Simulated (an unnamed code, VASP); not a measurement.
# Cs2Mo2PbO8: VASP beside the unnamed code

Contents of INCAR:

```
SYSTEM = Cs2Mo2PbO8
PREC = Accurate
ENCUT = 520
EDIFF = 1E-7
ISMEAR = 0
SIGMA = 0.1
LREAL = .False.
LASPH = .True.
NELM = 100
ALGO = Normal
ISIF = 2
LWAVE = .False.
LCHARG = .False.
GGA = PE
NBANDS = 66
```

Contents of KPOINTS:

```
regular mesh
0
Gamma
  3 3 3
  0 0 0
```

POSCAR

```
Cs2Mo2PbO8
1.0
    3.1063000000      1.7934231400      7.6590000000
   -3.1063000000      1.7934231400      7.6590000000
    0.0000000000     -3.5868462800      7.6590000000
Cs Pb Mo O
2 1 2 8
Direct
    0.7960000000      0.7960000000      0.7960000000
    0.2040000000      0.2040000000      0.2040000000
    1.0000000000      0.0000000000      0.0000000000
    0.5960000000      0.5960000000      0.5960000000
    0.4040000000      0.4040000000      0.4040000000
    0.6650000000      0.6650000000      0.6650000000
    0.3350000000      0.3350000000      0.3350000000
    0.2520000000      0.7170000000      0.7170000000
    0.7170000000      0.7170000000      0.2520000000
    0.7170000000      0.2520000000      0.7170000000
    0.7480000000      0.2830000000      0.2830000000
    0.2830000000      0.7480000000      0.2830000000
    0.2830000000      0.2830000000      0.7480000000
```

Input for the unnamed code:

```yaml
crystal:
  lattice:
    - [3.1063, 1.79342314, 7.659]
    - [-3.1063, 1.79342314, 7.659]
    - [0.0, -3.58684628, 7.659]
  atoms:
    - { symbol: Cs, position: [0.796, 0.796, 0.796] }
    - { symbol: Cs, position: [0.204, 0.204, 0.204] }
    - { symbol: Pb, position: [1.0, 0.0, 0.0] }
    - { symbol: Mo, position: [0.596, 0.596, 0.596] }
    - { symbol: Mo, position: [0.404, 0.404, 0.404] }
    - { symbol: O, position: [0.665, 0.665, 0.665] }
    - { symbol: O, position: [0.335, 0.335, 0.335] }
    - { symbol: O, position: [0.252, 0.717, 0.717] }
    - { symbol: O, position: [0.717, 0.717, 0.252] }
    - { symbol: O, position: [0.717, 0.252, 0.717] }
    - { symbol: O, position: [0.748, 0.283, 0.283] }
    - { symbol: O, position: [0.283, 0.748, 0.283] }
    - { symbol: O, position: [0.283, 0.283, 0.748] }
basis:
  ecutwfc: 420
kpoints:
  mp_grid: { grid: [3, 3, 3] }
hamiltonian:
  xc: pbe
scf:
  occupations: { method: gaussian, width: 0.1 }
output:
  forces: true
  stress: true
  eigenvalues: true
```

Alike in both runs: task single point; functional PBE; k mesh 3 × 3 × 3; occupations gaussian, width 0.1 eV; no spin polarisation.

|  | VASP | unnamed code |
| --- | --- | --- |
| version | VASP 6.6.1 | unnamed code |
| potentials or method | VASP PAW PBE potentials, release 64 (Cs_sv, Pb_d, Mo_sv, O) | scalar-relativistic, plane waves, PAW |
| plane-wave cutoff (eV) | 520 | 420 |
| valence electrons in the cell | 108 | 108 |

```tsv
	VASP	unnamed code	unnamed code less VASP
gap on the k mesh at the Fermi level (eV)	2.32	2.32	+0.007
least direct gap on the mesh (eV)	2.50	2.50	+0.004
pressure (GPa)	4.5	4.3	-0.20
traceless stress, the component that is largest in VASP (GPa)	10.72	10.68	-0.039
rms of the force components (eV/Å)	4.125	4.107	-0.0178
```

Atom by atom the forces differ by 0.040 eV/Å (rms over components). With one functional, cell and mesh, what is left measures potentials, basis and numerics.

Neither program's run includes spin-orbit coupling.

Run times:

- unnamed code: 1.5 s of wall time on 4 threads of an Intel Xeon 6975P-C (Granite Rapids), started by `dft run input.yaml --threads 4 --pin off --max-ram 10240MiB --backend cpu --events-out ev --progress --plain --runs-dir out`.

Each run was timed once on a host shared with other jobs, which can slow it. A time includes anything else that the run computed. The unnamed code was a development build. These times show the scale of the cost.
